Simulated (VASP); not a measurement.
Wanted: the native input for a VASP 6.6.1 run.

```
Task                   : single point
Functional             : r2SCAN
Potentials or basis    : VASP PAW PBE potentials, release 64 (In_d, Sb)
Cutoff                 : 550 eV
k mesh                 : 12 × 12 × 8
Occupations            : gaussian, width 0.15 eV
Spin                   : no spin polarisation
Dipole correction      : no
Further INCAR settings : ALGO = Normal; EDIFF = 1e-06; NBANDS = 40
```

In2Sb:

```
CELL_PARAMETERS angstrom
5.41546 0.00000 0.00000
-2.70773 4.68993 0.00000
0.00000 0.00000 6.64074
ATOMIC_POSITIONS crystal
In 0.66667 0.33333 0.25000
In 0.33333 0.66667 0.75000
In 0.00000 0.00000 0.50000
In 0.00000 0.00000 0.00000
Sb 0.66667 0.33333 0.75000
Sb 0.33333 0.66667 0.25000
```

This cell differs from its parent crystal: strain +0.000 along x and y, +0.030 along z.

These files were run (other wordings do the same):

POSCAR

```
In2Sb
1.0
    5.4154617306      0.0000000000      0.0000000000
   -2.7077308653      4.6899274319      0.0000000000
    0.0000000000      0.0000000000      6.6407381795
In Sb
4 2
Direct
    0.6666666667      0.3333333333      0.2500000000
    0.3333333333      0.6666666667      0.7500000000
    0.0000000000      0.0000000000      0.5000000000
    0.0000000000      0.0000000000      0.0000000000
    0.6666666667      0.3333333333      0.7500000000
    0.3333333333      0.6666666667      0.2500000000
```

INCAR.step1

```
SYSTEM = In2Sb
ALGO = Normal ; EDIFF = 1E-5
ENCUT = 550 ; GGA = PE
GGA_COMPAT = .FALSE. ; ISMEAR = 0
LASPH = .TRUE. ; LCHARG = .FALSE.
LREAL = .FALSE. ; LWAVE = .TRUE.
NBANDS = 40 ; NELM = 120
PREC = Accurate ; SIGMA = 0.15
```

INCAR.step2

```
SYSTEM = In2Sb
ALGO = Normal ; EDIFF = 1E-6
ENCUT = 550 ; GGA_COMPAT = .FALSE.
ISIF = 2 ; ISMEAR = 0
ISTART = 1 ; LASPH = .TRUE.
LCHARG = .FALSE. ; LMIXTAU = .TRUE.
LREAL = .FALSE. ; LWAVE = .FALSE.
METAGGA = R2SCAN ; NBANDS = 40
NELM = 120 ; PREC = Accurate
SIGMA = 0.15
```

KPOINTS

```
k-points
0
G
  12 12 8
  0 0 0
```

Potentials or basis: VASP PAW PBE potentials, release 64 (In_d, Sb).

Launch:

```bash
$ cat potpaw_PBE.64/In_d/POTCAR potpaw_PBE.64/Sb/POTCAR > POTCAR
$ cp INCAR.step1 INCAR
$ mpirun -np 1 vasp_std > vasp.out
$ cp INCAR.step2 INCAR
$ mpirun -np 1 vasp_std > vasp.out
```

Results of the run:

* Pressure: -1.1 GPa
* Band gap on the k mesh: zero (bands 31 and 32 overlap by 2.20 eV)

Caveat: the cell differs from its parent crystal (strain +0.000 along x and y, +0.030 along z); the PAW data sets were made with another functional, which shifts forces and pressure a little; spin-orbit coupling is left out, which moves the levels of the heavy elements.

It took 80 min on 1 thread of Oxide Virtual Turin-like Processor (shared host), peak memory 0.68 GiB.
